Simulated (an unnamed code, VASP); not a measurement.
## K in VASP and in the unnamed code

```xyz
1
Lattice="3.8363 0.0000 0.0000 0.0000 4.3104 0.0000 0.0000 0.0000 3.8363" Properties=species:S:1:pos:R:3 pbc="T T T"
K     0.0000    0.0000    0.0000
```

Change from the starting cell: normal strain along x -0.1100, normal strain along z -0.1100.

Alike in both runs: task single point; functional r2SCAN; k mesh 10 × 10 × 10; occupations gaussian, width 0.15 eV; no spin polarisation.

|  | VASP | unnamed code |
| --- | --- | --- |
| version | VASP 6.6.1 | unnamed code |
| potentials or method | VASP PAW PBE potentials, release 64 (K_sv) | scalar-relativistic, plane waves, PAW |
| plane-wave cutoff (eV) | 520 | 500 |
| valence electrons in the cell | 9 | 9 |

|  | VASP | unnamed code | unnamed code less VASP |
| --- | --- | --- | --- |
| gap on the k mesh at the Fermi level (eV) | none | none | - |
| pressure (GPa) | 1.0 | 1.0 | +0.02 |
| traceless stress, the component that is largest in VASP (GPa) | -1.21 | -1.21 | +0.005 |

VASP's potentials were made for PBE, not for r2SCAN. A gap of «none» marks a metal or a gap that the smearing closes. With one functional, cell and mesh, what is left measures potentials, basis and numerics.

How long it took:

|  | VASP | unnamed code |
| --- | --- | --- |
| wall time | not given | 2.4 s |
| run on | 1 core | 1 thread |
| processor | Intel Xeon 6975P-C (Granite Rapids) | AMD EPYC 9R45 (Zen 5) |
| launch command | `mpirun -np 1 vasp_std > vasp.out` | `dft run input.yaml --threads 1 --pin off --max-ram 2048MiB --backend cpu --events-out ev --progress --plain --runs-dir out` |

Each run was timed once on a host shared with other jobs, which can slow it. A run may also have computed things that aren't shown. The unnamed code was a development build.
